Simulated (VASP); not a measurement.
NiGe, 4 atoms in the cell. The structure is orthorhombic, space group Cmcm (No. 63). The conventional cell has a = 4.016 Å, b = 9.642 Å, c = 3.416 Å, α = 90.00°, β = 90.00°, γ = 90.00°. Within 3.6 Å of Ni (site symmetry m2m) lie 7 Ge at 2.73 to 2.87 Å and 8 Ni at 3.17 to 3.42 Å. Within 2.9 Å of Ge (site symmetry m2m) lie 2 Ge at 2.11 Å and 7 Ni at 2.73 to 2.87 Å. 

```yaml
Program: VASP 6.6.1
Task: single point
Functional: PBEsol
Potentials_or_basis: VASP PAW PBE potentials, release 64 (Ni, Ge_d)
Cutoff: 600 eV
k_mesh: 6 × 6 × 6
Occupations: gaussian, width 0.1 eV
Spin: collinear spin, ferromagnetic start
Starting_moments: "[2.0, 2.0, 0.0, 0.0] μB"
Dipole_correction: no
Further_INCAR_settings: ALGO = Normal; EDIFF = 1e-06; NBANDS = 36
```

Potentials or basis: VASP PAW PBE potentials, release 64 (Ni, Ge_d).

The run is started by

```bash
$ cat potpaw_PBE.64/Ni/POTCAR potpaw_PBE.64/Ge_d/POTCAR > POTCAR
$ mpirun -np 1 vasp_std > vasp.out
```

Hardware: 1 thread of Oxide Virtual Turin-like Processor, on a shared host.

Q: Estimate the wall time of this run.

A: It took 5 min on 1 thread of Oxide Virtual Turin-like Processor, on a shared host, peak memory 0.36 GiB. Counts: scf iterations 14, k points 52.
